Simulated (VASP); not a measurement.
Wanted: the native input for a VASP 6.6.1 run.

| Quantity | Value |
| --- | --- |
| Task | single point |
| Functional | PBEsol |
| Potentials or basis | VASP PAW PBE potentials, release 64 (W_sv, S) |
| Cutoff | 520 eV |
| k mesh | 12 × 12 × 2 |
| Occupations | gaussian, width 0.05 eV |
| Spin | no spin polarisation |
| Dipole correction | no |
| Further INCAR settings | ALGO = Normal; EDIFF = 1e-06; NBANDS = 35 |

The structure of WS2 lies in POSCAR:

```
WS2
1.0
    3.1739402409      0.0000000000      0.0000000000
   -1.5869701204      2.7487128787      0.0000000000
    0.0000000000      0.0000000000     12.8084356442
W S
2 4
Direct
    0.3333333333      0.6666666667      0.2500000000
    0.6666666667      0.3333333333      0.7500000000
    0.3333333333      0.6666666667      0.6265487320
    0.6666666667      0.3333333333      0.1265487320
    0.3333333333      0.6666666667      0.8734512680
    0.6666666667      0.3333333333      0.3734512680
```

These files were run (other wordings do the same):

INCAR

```
SYSTEM = WS2
PREC = Accurate ; ENCUT = 520
EDIFF = 1E-6 ; ISMEAR = 0
SIGMA = 0.05 ; LREAL = .False.
LASPH = .True. ; NELM = 80
ALGO = Normal ; ISIF = 2
LWAVE = .False. ; LCHARG = .False.
GGA = PS ; NBANDS = 35
```

KPOINTS

```
regular mesh
0
Gamma
  12 12 2
  0 0 0
```

Potentials or basis: VASP PAW PBE potentials, release 64 (W_sv, S).

The run is started by

```bash
$ cat potpaw_PBE.64/W_sv/POTCAR potpaw_PBE.64/S/POTCAR > POTCAR
$ mpirun -np 1 vasp_std > vasp.out
```

It gave:

```
Pressure               : -4.0 GPa
Largest force          : 0.440 eV/Å
Band gap on the k mesh : 1.13 eV (least direct gap 1.81 eV)
```

Caveat: the cell stands under tension; the PAW data sets were made with another functional, which shifts forces and pressure a little; spin-orbit coupling is left out, which moves the levels of the heavy elements; this functional lacks dispersion, which binds layers or chains, so the pressure and a relaxed spacing across them are unreliable.

Wall time 57 s on 1 thread of Intel(R) Xeon(R) 6975P-C (Granite Rapids) (shared host), peak memory 0.29 GiB.
